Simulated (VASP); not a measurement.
The system is CoPdO2.

```
Co Pd O
1.0
     1.42250    0.82128    5.96000
    -1.42250    0.82128    5.96000
     0.00000   -1.64256    5.96000
Co Pd O
1 1 2
Direct
  0.50000 0.50000 0.50000
  0.00000 0.00000 0.00000
  0.11215 0.11215 0.11215
  0.88785 0.88785 0.88785
```

| Quantity | Value |
| --- | --- |
| Program | VASP 6.6.1 |
| Task | relaxation of cell and atoms |
| Functional | PBEsol |
| Potentials or basis | VASP PAW PBE potentials, release 64 (Co, Pd, O) |
| Cutoff | 600 eV |
| k mesh | 9 × 9 × 9 |
| Occupations | gaussian, width 0.1 eV |
| Spin | no spin polarisation |

At the start: pressure -8.6 GPa; volume 10.44 Å³/atom.

Question: How do energy, volume and symmetry change on relaxing?

Answer: Over 3 steps the energy falls by 11.0 meV/atom and the volume is 10.07 Å³/atom (-3.6 %); space group R-3m (No. 166, to 0.05 Å).

Step by step:
```tsv
step	energy change (eV)	largest force (eV/Å)	pressure (GPa)	volume (Å³)
1	0.0000	0.2509	-8.57	41.78
2	0.0289	0.3096	12.93	38.49
3	-0.0439	0.0257	-0.19	40.29
```

Final structure:
```
Co Pd O
1.0
     1.40717    0.81243    5.87368
    -1.40717    0.81243    5.87368
     0.00000   -1.62486    5.87368
Co Pd O
1 1 2
Direct
  0.50000 0.50000 0.50000
  0.00000 0.00000 0.00000
  0.11244 0.11244 0.11244
  0.88756 0.88756 0.88756
```

Caveat: the PAW data sets were made with another functional, which shifts forces and pressure a little; an odd number of electrons without spin polarisation forces a metal; a magnetic or distorted state may lie lower; the run has no spin polarisation; the relaxation stopped at a loose force limit of 0.05 eV/Å, so its end isn't a converged minimum.

Timing: the PBEsol cell relaxation behind this (4 atoms in its input) took 9.5 min (wall time) on one MPI rank of Intel Xeon 6975P-C (Granite Rapids). The command was `mpirun -np 1 vasp_std > vasp.out`. The host was shared, so the time is rough.
